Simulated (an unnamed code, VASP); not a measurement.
One calculation of CoSi, two programs

```
Co Si
1.0
     4.35059    0.00000    0.00000
     0.00000    4.35059    0.00000
     0.00000    0.00000    4.35059
Co Si
4 4
Direct
  0.85435 0.64565 0.35435
  0.64565 0.35435 0.85435
  0.35435 0.85435 0.64565
  0.14565 0.14565 0.14565
  0.15690 0.34310 0.65690
  0.34310 0.65690 0.15690
  0.65690 0.15690 0.34310
  0.84310 0.84310 0.84310
```

Alike in both runs: task relaxation of cell and atoms; functional LDA; k mesh 8 × 8 × 8; occupations fermi-dirac, width 0.15 eV; no spin polarisation.

|  | VASP | unnamed code |
| --- | --- | --- |
| version | VASP 6.6.1 | unnamed code |
| potentials or method | VASP PAW LDA potentials, release 64 (Co, Si) | scalar-relativistic, plane waves, PAW |
| plane-wave cutoff (eV) | 600 | 420 |
| valence electrons in the cell | 52 | 84 |

The unnamed code gave:

```
gap on the k mesh at the Fermi level, each at its own relaxed structure (eV)  : none
relaxed volume (Å³/atom)                                                      : 10.31
relaxed length of the cell vector where the two differ most in proportion (Å) : 4.353
```

Task: Estimate VASP's values.

Result: gap on the k mesh at the Fermi level, each at its own relaxed structure (eV): none; relaxed volume (Å³/atom): 10.32; relaxed length of the cell vector where the two differ most in proportion (Å): 4.355.

The unnamed code warns that its potentials were made for another functional, while VASP's fit it. LDA's correlation is that of Perdew and Zunger in VASP and of Perdew and Wang (1992) in the unnamed code. A gap of «none» marks a metal or a gap that the smearing closes. VASP's potentials hold 52 valence electrons a cell and the unnamed code's 84, so a difference there can come from the potentials and not from the codes.

Run times:

- unnamed code: 6.4 s of wall time on 8 threads of an Intel Xeon 6975P-C (Granite Rapids), started by `dft run input.yaml --threads 8 --pin off --max-ram 24576MiB --backend cpu --events-out ev --progress --plain --runs-dir out`.

Each time is that of a single run on a shared host, so it is rough. The unnamed code's time covers its whole relaxation, of 5 steps. The unnamed code was a development build. These times show the scale of the cost.
